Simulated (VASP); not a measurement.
# Pt (Pm-3m) in VASP: further runs

Runs on Pt. Level: r2SCAN. Tasks: single point, relaxation of cell and atoms.

Everything below comes from runs of VASP 6.6.1. Logs are shortened: lines on timing, memory, paths and dates and some standing lists are left out, and cuts for length are marked.

### 1 The cell of the first run

It takes space group Pm-3m (No. 221, cubic). The conventional cell has a = 2.537 Å, b = 2.537 Å, c = 2.537 Å, α = 90.00°, β = 90.00°, γ = 90.00°. Within 3.3 Å of Pt (site symmetry m-3m) lie 6 Pt at 2.54 Å.

This isn't the form of Pt at room conditions, which is fcc.

### 2 Single point, r2SCAN

Input file POSCAR:

```
Pt
1.0
    2.5374501644      0.0000000000      0.0000000000
    0.0000000000      2.5374501644      0.0000000000
    0.0000000000      0.0000000000      2.5374501644
Pt
1
Direct
    0.0000000000      0.0000000000      0.0000000000
```

Input file INCAR.step1:

```
SYSTEM = Pt
  ALGO = Normal
  EDIFF = 1E-5
  ENCUT = 550
  GGA = PE
  GGA_COMPAT = .False.
  ISMEAR = -1
  LASPH = .True.
  LCHARG = .False.
  LREAL = .False.
  LWAVE = .True.
  NBANDS = 11
  NELM = 120
  PREC = Accurate
  SIGMA = 0.05
```

Input file INCAR.step2:

```
SYSTEM = Pt
  ALGO = Normal
  EDIFF = 1E-6
  ENCUT = 550
  GGA_COMPAT = .False.
  ISIF = 2
  ISMEAR = -1
  ISTART = 1
  LASPH = .True.
  LCHARG = .False.
  LMIXTAU = .True.
  LREAL = .False.
  LWAVE = .False.
  METAGGA = R2SCAN
  NBANDS = 11
  NELM = 120
  PREC = Accurate
  SIGMA = 0.05
```

Input file KPOINTS:

```
k-points
0
Gamma
  9 9 9
  0 0 0
```

Potentials or basis: VASP PAW PBE potentials, release 64 (Pt).

Launch:

```
cat potpaw_PBE.64/Pt/POTCAR > POTCAR
cp INCAR.step1 INCAR
mpirun -np 1 vasp_std > vasp.out
cp INCAR.step2 INCAR
mpirun -np 1 vasp_std > vasp.out
```

OUTCAR:

```text
SYSTEM = Pt
   EDIFF = 1E-6
   ENCUT = 550
   ISIF = 2
   ISMEAR = -1
   ISTART = 1
   LASPH = .True.
   LREAL = .False.
   METAGGA = R2SCAN
   NELM = 120
   PREC = Accurate

 ion  position               nearest neighbor table
   1  0.000  0.000  0.000-

  LATTYP: Found a simple cubic cell.
 ALAT       =     2.5374501644

  Lattice vectors:

 A1 = (   2.5374501644,   0.0000000000,   0.0000000000)
 A2 = (   0.0000000000,   2.5374501644,   0.0000000000)
 A3 = (   0.0000000000,   0.0000000000,   2.5374501644)

Analysis of symmetry for initial positions (statically):
=====================================================================
 Subroutine PRICEL returns:
 Original cell was already a primitive cell.

 Routine SETGRP: Setting up the symmetry group for a
 simple cubic supercell.

 Subroutine GETGRP returns: Found 48 space group operations
 (whereof 48 operations were pure point group operations)
 out of a pool of 48 trial point group operations.

The static configuration has the point symmetry O_h .

Analysis of symmetry for dynamics (positions and initial velocities):
=====================================================================
 Subroutine PRICEL returns:
 Original cell was already a primitive cell.

 Routine SETGRP: Setting up the symmetry group for a
 simple cubic supercell.

 Subroutine GETGRP returns: Found 48 space group operations
 (whereof 48 operations were pure point group operations)
 out of a pool of 48 trial point group operations.

The dynamic configuration has the point symmetry O_h .

 Subroutine INISYM returns: Found 48 space group operations
 (whereof 48 operations are pure point group operations),
 and found     1 'primitive' translations

----------------------------------------------------------------------------------------

                                     Primitive cell

  volume of cell :      16.3378

  direct lattice vectors                    reciprocal lattice vectors
     2.537450164  0.000000000  0.000000000     0.394096410  0.000000000  0.000000000
     0.000000000  2.537450164  0.000000000     0.000000000  0.394096410  0.000000000
     0.000000000  0.000000000  2.537450164     0.000000000  0.000000000  0.394096410

  length of vectors
     2.537450164  2.537450164  2.537450164     0.394096410  0.394096410  0.394096410

  position of ions in fractional coordinates (direct lattice)
     0.000000000  0.000000000  0.000000000

  ion indices of the primitive-cell ions
   primitive index   ion index
                 1           1

[... 81 lines left out ...]
   PSTRESS=    0.0 pullay stress
   NELECT =      10.0000    total number of electrons
   NUPDOWN=      -1.0000    fix difference up-down
   EMIN   =  10.00;   EMAX   =-10.00  energy-range for DOS
   EFERMI =   0.00;   METHOD = LEGACY
   ISMEAR =    -1;   SIGMA  =   0.05  broadening in eV -4-tet -1-fermi 0-gaus
   EFERMI_NEDOS =   21; number of points for ismear=-14 and -15
   IALGO  =     38    algorithm
   IMIX   =      4    mixing-type and parameters
     AMIX     =   0.40;   BMIX     =  1.00
     AMIX_MAG =   1.60;   BMIX_MAG =  1.00
  volume/ion in A,a.u.               =      16.34       110.25
  Fermi-wavevector in a.u.,A,eV,Ry     =   1.389987  2.626694 26.287313  1.932063
  Thomas-Fermi vector in A             =   2.513965
   LORBIT       =      0    0 simple, 1 ext, 2 COOP (PROOUT), +10 PAW based schemes
   METAGGA = R2SCAN    functional components
   LHFCALC =     F    Hartree Fock is set to
   AEXX    =    0.0000 exact exchange contribution
   IVDW    =     0    specifies the selected vdW correction
   LEPSILON=     F    determine dielectric tensor
   LRPA    =     F    only Hartree local field effects (RPA)
 non-spin polarized calculation
  energy-cutoff  :      550.00
  volume of cell :       16.34
 maximum number of plane-waves:       488
 NGX is ok and might be reduce to    20

 number of electron       9.9999999 magnetization

 Free energy of the ion-electron system (eV)
  ---------------------------------------------------
  ext. energy  EPLUGINS =         0.00000000
  ---------------------------------------------------
  free energy    TOTEN  =       -50.97775439 eV

  energy without entropy =      -50.96925539  energy(sigma->0) =      -50.97350489

 E-fermi :   9.5635     XC(G=0): -13.8223

 val. band max:        9.5600866783   @ k =   0.4444   0.1111   0.1111
 cond. band min:       9.6057032051   @ k =   0.1111   0.1111   0.0000
 fundamental gap:      0.0456165268
 Fermi energy:         9.5634613855

 k-point     1 :       0.0000    0.0000    0.0000
  band No.  band energies     occupation
      1       0.1178      2.00000
      2       2.9102      2.00000
      3       2.9102      2.00000
      4      10.0042      0.00030
      5      10.0042      0.00030
      6      10.0042      0.00030
      7      26.1229      0.00000
      8      26.1229      0.00000
      9      26.1229      0.00000
     10      32.8362      0.00000
     11      35.6597      0.00000
[... 309 lines left out ...]
 k-point    24 :       0.4444    0.3333    0.1111
  band No.  band energies     occupation
      1       3.5384      2.00000
      2       4.5756      2.00000
      3       7.0177      2.00000
      4       7.4968      2.00000
      5       9.0059      1.99997
      6      12.9276      0.00000
      7      16.7406      0.00000
      8      23.7699      0.00000
      9      26.3459      0.00000
     10      30.8317      0.00000
     11      34.3107      0.00000

 [... further k-points ...]

------------------------ aborting loop because EDIFF is reached ----------------------------------------

  FORCE on cell =-STRESS in cart. coord.  units (eV):
  Direction    XX          YY          ZZ          XY          YZ          ZX
  --------------------------------------------------------------------------------------
  -------------------------------------------------------------------------------------
  Total        2.1186837      2.1186837      2.1186837      0.0000000      0.0000000      0.0000000
  in kB      207.7706204    207.7706204    207.7706204      0.0000000      0.0000000      0.0000000
  external PRESSURE =     207.7706204 kB  Pullay stress =       0.0000000 kB

 VOLUME and BASIS-vectors are now :
 -----------------------------------------------------------------------------
  energy-cutoff  :      550.00
  volume of cell :       16.34
      direct lattice vectors                 reciprocal lattice vectors
     2.537450164  0.000000000  0.000000000     0.394096410  0.000000000  0.000000000
     0.000000000  2.537450164  0.000000000     0.000000000  0.394096410  0.000000000
     0.000000000  0.000000000  2.537450164     0.000000000  0.000000000  0.394096410

 POSITION                                       TOTAL-FORCE (eV/Angst)
 -----------------------------------------------------------------------------------
      0.00000      0.00000      0.00000         0.000000      0.000000      0.000000
 -----------------------------------------------------------------------------------
    total drift:                               -0.000000      0.000000      0.000000

  FREE ENERGIE OF THE ION-ELECTRON SYSTEM (eV)
  ---------------------------------------------------
  free  energy   TOTEN  =       -50.9777543877 eV

  energy  without entropy=      -50.9692553941  energy(sigma->0) =      -50.97350489
```

OUTCAR.step1:

```text
SYSTEM = Pt
   EDIFF = 1E-5
   ENCUT = 550
   GGA = PE
   ISMEAR = -1
   LASPH = .True.
   LREAL = .False.
[... 554 lines left out ...]
 -----------------------------------------------------------------------------------
      0.00000      0.00000      0.00000         0.000000      0.000000      0.000000
 -----------------------------------------------------------------------------------
    total drift:                               -0.000000      0.000000      0.000000

  FREE ENERGIE OF THE ION-ELECTRON SYSTEM (eV)
  ---------------------------------------------------
  free  energy   TOTEN  =        -5.5214409639 eV

  energy  without entropy=       -5.5108766993  energy(sigma->0) =       -5.51615883
```

Run time: 29 s. Hardware: 1 thread of Intel Xeon 8481C, shared host; peak memory 0.13 GiB.

Results:

| Quantity | Value |
| --- | --- |
| Free energy | -50.9778 eV |
| Pressure | 20.8 GPa |
| Band gap on the k mesh | zero (bands 5 and 6 overlap by 3.27 eV) |

Caveat: the cell stands under pressure; the PAW data sets were made with another functional, which shifts forces and pressure a little; spin-orbit coupling is left out, which moves the levels of the heavy elements.

### 3 Relaxation of cell and atoms, r2SCAN, target pressure 20 GPa, at which the enthalpy is minimised

This run uses another cell than the first one, of 16.58 Å³/atom.

Input file POSCAR:

```
Pt
1.0
    2.5500000000      0.0000000000      0.0000000000
    0.0000000000      2.5500000000      0.0000000000
    0.0000000000      0.0000000000      2.5500000000
Pt
1
Direct
    0.0000000000      0.0000000000      0.0000000000
```

Input file INCAR.step1:

```
SYSTEM = Pt
PREC     = Accurate       ! precision mode
ENCUT    = 550            ! plane-wave cutoff, eV
ISMEAR   = -1             ! smearing method
SIGMA    = 0.05           ! smearing width, eV
LREAL    = .FALSE.        ! projectors in reciprocal space
LASPH    = .TRUE.         ! aspherical terms in the spheres
NELM     = 120            ! most SCF steps
GGA      = PE             ! functional
ALGO     = Normal         ! electronic algorithm
EDIFF    = 1E-5           ! SCF threshold, eV
LWAVE    = .TRUE.         ! write WAVECAR
LCHARG   = .FALSE.        ! write CHGCAR
GGA_COMPAT= .FALSE.      
IBRION   = 2              ! ionic algorithm
ISIF     = 3              ! what is computed and relaxed
EDIFFG   = -0.005         ! ionic threshold
NELMIN   = 4            
NSW      = 100            ! ionic steps
```

Input file INCAR.step2:

```
SYSTEM = Pt
PREC     = Accurate       ! precision mode
ENCUT    = 550            ! plane-wave cutoff, eV
EDIFF    = 1E-7           ! SCF threshold, eV
ISMEAR   = -1             ! smearing method
SIGMA    = 0.05           ! smearing width, eV
LREAL    = .FALSE.        ! projectors in reciprocal space
LASPH    = .TRUE.         ! aspherical terms in the spheres
NELM     = 120            ! most SCF steps
ALGO     = Normal         ! electronic algorithm
ISIF     = 3              ! what is computed and relaxed
LWAVE    = .FALSE.        ! write WAVECAR
LCHARG   = .FALSE.        ! write CHGCAR
METAGGA  = R2SCAN         ! meta-GGA
LMIXTAU  = .TRUE.       
IBRION   = 2              ! ionic algorithm
NSW      = 50             ! ionic steps
EDIFFG   = -0.01          ! ionic threshold
PSTRESS  = 200.0        
ISTART   = 1            
GGA_COMPAT= .FALSE.      
NELMIN   = 4
```

Input file KPOINTS:

```
regular mesh
0
G
  9 9 9
  0 0 0
```

Potentials or basis: VASP PAW PBE potentials, release 64 (Pt).

Launch:

```
cat potpaw_PBE.64/Pt/POTCAR > POTCAR
cp INCAR.step1 INCAR
mpirun -np 1 vasp_std > vasp.out
cp INCAR.step2 INCAR
mpirun -np 1 vasp_std > vasp.out
```

It used 120 s of CPU time on 1 thread of Intel Xeon 8481C (shared host).

It converged, with:

| Property | Result |
| --- | --- |
| Free energy | -50.9834 eV |
| Relaxed volume | 16.38 Å³/atom |
| Relaxed cell | a = 2.540 Å, b = 2.540 Å, c = 2.540 Å, α = 90.00°, β = 90.00°, γ = 90.00° |
| Space group after relaxing (to 0.1 Å) | Pm-3m (No. 221) |
| Energy change on relaxing (the run minimises the enthalpy) | +22.5 meV/atom |
| Ionic steps | 3 |
| Pressure after relaxing | 19.9 GPa |
| Band gap on the k mesh | zero (bands 5 and 6 overlap by 3.25 eV) |

Step by step:
```
step  energy change (eV)  largest force (eV/Å)  pressure (GPa)  volume (Å³)
   1              0.0000                0.0000           16.29        16.58
   2              0.1420                0.0000           35.00        15.68
   3              0.0225                0.0000           19.94        16.38
```

Final structure:
```xyz
1
Lattice="2.5397 0.0000 0.0000 0.0000 2.5397 0.0000 0.0000 0.0000 2.5397" Properties=species:S:1:pos:R:3 pbc="T T T"
Pt    0.0000    0.0000    0.0000
```

Levels at points of the mesh, in eV from the Fermi level:
```csv
k point,band 1,band 2,band 3,band 4,band 5,band 6,band 7,band 8,band 9
"(0.00, 0.00, 0.00)",-9.42,-6.63,-6.63,0.44,0.44,0.44,16.54,16.54,16.54
```

Caveat: the cell is relaxed towards a set pressure, so the run minimises the enthalpy, not the energy; the PAW data sets were made with another functional, which shifts forces and pressure a little; spin-orbit coupling is left out, which moves the levels of the heavy elements.

The gap in the log of VASP goes by the Fermi energy; the results here count the filled bands.